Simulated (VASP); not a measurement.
# BAs in VASP: further runs

BAs is run at these levels: PBE+D3(BJ); tasks: single point.

Everything below comes from runs of VASP 6.6.1. Logs are shortened: lines on timing, memory, paths and dates and some standing lists are left out, and cuts for length are marked.

### 1 The cell of the first run

The cell holds a slab with vacuum, 4 atoms: a = 3.375 Å, b = 3.375 Å, c = 17.500 Å, α = 90.00°, β = 90.00°, γ = 120.00°.

### 2 Single point, PBE+D3(BJ) (layers slid over each other)

Contents of INCAR:

```
SYSTEM = BAs
PREC     = Accurate       ! precision mode
ENCUT    = 420            ! plane-wave cutoff, eV
EDIFF    = 1E-6           ! SCF threshold, eV
ISMEAR   = 0              ! smearing method
SIGMA    = 0.05           ! smearing width, eV
LREAL    = .False.        ! projectors in reciprocal space
LASPH    = .True.         ! aspherical terms in the spheres
NELM     = 120            ! most SCF steps
ALGO     = Normal         ! electronic algorithm
ISIF     = 2              ! what is computed and relaxed
LWAVE    = .False.        ! write WAVECAR
LCHARG   = .True.         ! write CHGCAR
LDIPOL   = .True.       
IDIPOL   = 3            
DIPOL    = 0.5 0.5 0.394
GGA      = PE             ! functional
IVDW     = 12             ! dispersion correction
LELF     = .True.         ! ELF
LVHAR    = .True.       
LVACPOTAV= .True.       
NBANDS   = 16             ! bands
GGA_COMPAT= .False.      
NELMDL   = -8
```

Contents of KPOINTS:

```
Automatic mesh
0
Gamma
  9 9 1
  0 0 0
```

Contents of POSCAR:

```
BAs
1.0
    3.3752581598      0.0000000000      0.0000000000
   -1.6876290799      2.9230593107      0.0000000000
    0.0000000000      0.0000000000     17.5000000000
B As
2 2
Direct
    0.3333333333      0.6666666667      0.2571428571
    0.5555555556      0.4444444444      0.5302857143
    0.6666666667      0.3333333333      0.2571428571
    0.8888888889      0.1111111111      0.5302857143
```

Potentials or basis: VASP PAW PBE potentials, release 64 (B, As).

The run is started by

```sh
cat potpaw_PBE.64/B/POTCAR potpaw_PBE.64/As/POTCAR > POTCAR
mpirun -np 1 vasp_std > vasp.out
```

OUTCAR:

```text
SYSTEM = BAs
   PREC = Accurate
   ENCUT = 420
   EDIFF = 1E-6
   ISMEAR = 0
   LREAL = .False.
   LASPH = .True.
   NELM = 120
   ISIF = 2
   GGA = PE
   IVDW = 12
   NELMDL = -8
 IVDW          = 12

 ion  position               nearest neighbor table
   1  0.333  0.667  0.257-   3 1.95   3 1.95   3 1.95
   2  0.556  0.444  0.530-   4 1.95   4 1.95   4 1.95
   3  0.667  0.333  0.257-   1 1.95   1 1.95   1 1.95
   4  0.889  0.111  0.530-   2 1.95   2 1.95   2 1.95

  LATTYP: Found a hexagonal cell.
 ALAT       =     3.3752581598
 C/A-ratio  =     5.1847885914

  Lattice vectors:

 A1 = (   3.3752581598,   0.0000000000,   0.0000000000)
 A2 = (  -1.6876290799,   2.9230593107,   0.0000000000)
 A3 = (   0.0000000000,   0.0000000000,  17.5000000000)

Analysis of symmetry for initial positions (statically):
=====================================================================
 Subroutine PRICEL returns:
 Original cell was already a primitive cell.

 Routine SETGRP: Setting up the symmetry group for a
 hexagonal supercell.

 Subroutine GETGRP returns: Found  2 space group operations
 (whereof  2 operations were pure point group operations)
 out of a pool of 24 trial point group operations.

The static configuration has the point symmetry C_1h.

Analysis of symmetry for dynamics (positions and initial velocities):
=====================================================================
 Subroutine PRICEL returns:
 Original cell was already a primitive cell.

 Routine SETGRP: Setting up the symmetry group for a
 hexagonal supercell.

 Subroutine GETGRP returns: Found  2 space group operations
 (whereof  2 operations were pure point group operations)
 out of a pool of 24 trial point group operations.

The dynamic configuration has the point symmetry C_1h.

 Subroutine INISYM returns: Found  2 space group operations
 (whereof  2 operations are pure point group operations),
 and found     1 'primitive' translations

----------------------------------------------------------------------------------------

                                     Primitive cell

  volume of cell :     172.6564

  direct lattice vectors                    reciprocal lattice vectors
     3.375258160  0.000000000  0.000000000     0.296273634  0.171053662  0.000000000
    -1.687629080  2.923059311  0.000000000     0.000000000  0.342107324  0.000000000
     0.000000000  0.000000000 17.500000000     0.000000000  0.000000000  0.057142857

  length of vectors
     3.375258160  3.375258160 17.500000000     0.342107324  0.342107324  0.057142857
[... 92 lines left out ...]
   POTIM  = 0.5000    time-step for ionic-motion
   TEBEG  =    0.0;   TEEND  =   0.0 temperature during run
   PSTRESS=    0.0 pullay stress
   NELECT =      16.0000    total number of electrons
   NUPDOWN=      -1.0000    fix difference up-down
   EMIN   =  10.00;   EMAX   =-10.00  energy-range for DOS
   EFERMI =   0.00;   METHOD = LEGACY
   ISMEAR =     0;   SIGMA  =   0.05  broadening in eV -4-tet -1-fermi 0-gaus
   EFERMI_NEDOS =   21; number of points for ismear=-14 and -15
   IALGO  =     38    algorithm
   IMIX   =      4    mixing-type and parameters
     AMIX     =   0.40;   BMIX     =  1.00
     AMIX_MAG =   1.60;   BMIX_MAG =  1.00
  volume/ion in A,a.u.               =      43.16       291.29
  Fermi-wavevector in a.u.,A,eV,Ry     =   0.740833  1.399972  7.467343  0.548834
  Thomas-Fermi vector in A             =   1.835330
   LORBIT       =      0    0 simple, 1 ext, 2 COOP (PROOUT), +10 PAW based schemes
   GGA     = PE    functional components
   LHFCALC =     F    Hartree Fock is set to
   AEXX    =    0.0000 exact exchange contribution
   IVDW    =    12    specifies the selected vdW correction
   LEPSILON=     F    determine dielectric tensor
   LRPA    =     F    only Hartree local field effects (RPA)
 non-spin polarized calculation
 Gauss-broadening in eV      SIGMA  =   0.05
  energy-cutoff  :      420.00
  volume of cell :      172.66
 maximum number of plane-waves:      3407
   NGX = 11   NGY = 11   NGZ = 59

 dipolmoment           0.000000      0.000000     -0.000272 electrons x Angstroem

 number of electron      15.9999999 magnetization

 dipolmoment           0.000000      0.000000      0.001437 electrons x Angstroem

 Free energy of the ion-electron system (eV)
  ---------------------------------------------------
  ext. energy  EPLUGINS =         0.00000000
  ---------------------------------------------------
  free energy    TOTEN  =       -21.28450731 eV

  energy without entropy =      -21.28450731  energy(sigma->0) =      -21.28450731

 E-fermi :  -1.2076     XC(G=0):  -4.5410

 val. band max:       -1.4683054062   @ k =   0.3333   0.3333   0.0000
 cond. band min:      -0.8288981367   @ k =   0.3333   0.3333   0.0000
 fundamental gap:      0.6394072694
 Fermi energy:        -1.2075689162

 k-point     1 :       0.0000    0.0000    0.0000
  band No.  band energies     occupation
      1     -15.3975      2.00000
      2     -15.3636      2.00000
      3      -5.6490      2.00000
      4      -5.3130      2.00000
      5      -3.0601      2.00000
      6      -3.0596      2.00000
[... 433 lines left out ...]
      3      -9.3391      2.00000
      4      -9.3133      2.00000
      5      -6.9281      2.00000
      6      -6.8996      2.00000
[... 8 lines left out ...]
     15       5.7892      0.00000
     16       6.4796      0.00000

 [... further k-points ...]

------------------------ aborting loop because EDIFF is reached ----------------------------------------

 Edisp (eV)   -0.62180

 E8    (eV) :    -0.2512

  FORCE on cell =-STRESS in cart. coord.  units (eV):
  Direction    XX          YY          ZZ          XY          YZ          ZX
  --------------------------------------------------------------------------------------
  -------------------------------------------------------------------------------------
  Total       0.30504     0.30065    -0.37865    -0.00381    -0.00884     0.01531
  in kB       2.83068     2.78986    -3.51371    -0.03535    -0.08204     0.14210
  external pressure =        0.70 kB  Pullay stress =        0.00 kB

 VOLUME and BASIS-vectors are now :
 -----------------------------------------------------------------------------
  energy-cutoff  :      420.00
  volume of cell :      172.66
      direct lattice vectors                 reciprocal lattice vectors
     3.375258160  0.000000000  0.000000000     0.296273634  0.171053662  0.000000000
    -1.687629080  2.923059311  0.000000000     0.000000000  0.342107324  0.000000000
     0.000000000  0.000000000 17.500000000     0.000000000  0.000000000  0.057142857

 POSITION                                       TOTAL-FORCE (eV/Angst)
 -----------------------------------------------------------------------------------
     -0.00000      1.94871      4.50000         0.003709     -0.002142      0.016279
      1.12509      1.29914      9.28000        -0.003746      0.002163     -0.019838
      1.68763      0.97435      4.50000        -0.006941      0.004008      0.057792
      2.81272      0.32478      9.28000         0.006978     -0.004029     -0.054233
 -----------------------------------------------------------------------------------
    total drift:                                0.000042     -0.000024      0.000120

  FREE ENERGIE OF THE ION-ELECTRON SYSTEM (eV)
  ---------------------------------------------------
  free  energy   TOTEN  =       -21.9063027607 eV

  energy  without entropy=      -21.9063027607  energy(sigma->0) =      -21.90630276

 vacuum level on the upper side and lower side of the slab         3.380         3.354
```

OSZICAR:

```text
N       E                     dE             d eps       ncg     rms          rms(c)
DAV:   1     0.732389580679E+02    0.73239E+02   -0.47674E+03   800   0.627E+02
DAV:   2    -0.157651032398E+02   -0.89004E+02   -0.81535E+02  1160   0.130E+02
DAV:   3    -0.225540429784E+02   -0.67889E+01   -0.67150E+01  1056   0.415E+01
[... 14 lines left out ...]
DAV:  18    -0.212843886929E+02   -0.14240E-03   -0.12091E-05   904   0.171E-02    0.767E-03
DAV:  19    -0.212844864351E+02   -0.97742E-04   -0.79627E-06   984   0.101E-02    0.369E-03
DAV:  20    -0.212845026008E+02   -0.16166E-04   -0.64595E-07   832   0.410E-03    0.312E-03
DAV:  21    -0.212845066427E+02   -0.40419E-05   -0.34050E-07   848   0.262E-03    0.280E-04
DAV:  22    -0.212845073081E+02   -0.66533E-06   -0.61756E-08   824   0.127E-03
   1 F= -.21906303E+02 E0= -.21906303E+02  d E =-.107893E-14
```

stdout:

```text
POSCAR found type information on POSCAR B As
 POSCAR found :  2 types and       4 ions
 scaLAPACK will be used
 LDA part: xc-table for (Slater+PW92), standard interpolation
 POSCAR, INCAR and KPOINTS ok, starting setup
 FFT: planning ... GRIDC
 FFT: planning ... GRID_SOFT
 FFT: planning ... GRID
 WAVECAR not read
 entering main loop
 -----------------------------------------------------------------------------
|                                                                             |
|           W    W    AA    RRRRR   N    N  II  N    N   GGGG   !!!           |
|           W    W   A  A   R    R  NN   N  II  NN   N  G    G  !!!           |
|           W    W  A    A  R    R  N N  N  II  N N  N  G       !!!           |
|           W WW W  AAAAAA  RRRRR   N  N N  II  N  N N  G  GGG   !            |
|           WW  WW  A    A  R   R   N   NN  II  N   NN  G    G                |
|           W    W  A    A  R    R  N    N  II  N    N   GGGG   !!!           |
|                                                                             |
|     Did not find any points to average over, which means that no vacuum     |
|     field-free region was found. Please increase the size of  your cell     |
|     in the dimension of the dipole correction to obtain accurate            |
|     workfunction values.                                                    |
|                                                                             |
 -----------------------------------------------------------------------------
```

Wall time 66 s (1 thread of Intel Xeon (Emerald Rapids), shared host); peak memory 0.26 GiB.

Results:

| Property | Result |
| --- | --- |
| Free energy | -21.9063 eV |
| Largest force | 0.058 eV/Å |
| Band gap on the k mesh | 0.64 eV |
| Dispersion energy per atom | -0.155 eV |

Forces in eV/Å, atoms in the order of the input:
```
B    0.004 -0.002  0.016
B   -0.004  0.002 -0.020
As  -0.007  0.004  0.058
As   0.007 -0.004 -0.054
```

Caveat: the cell differs from its parent crystal (layers slid over each other); semilocal functionals underestimate gaps, and a narrow one can read as zero.

[end of part 1 of 2]
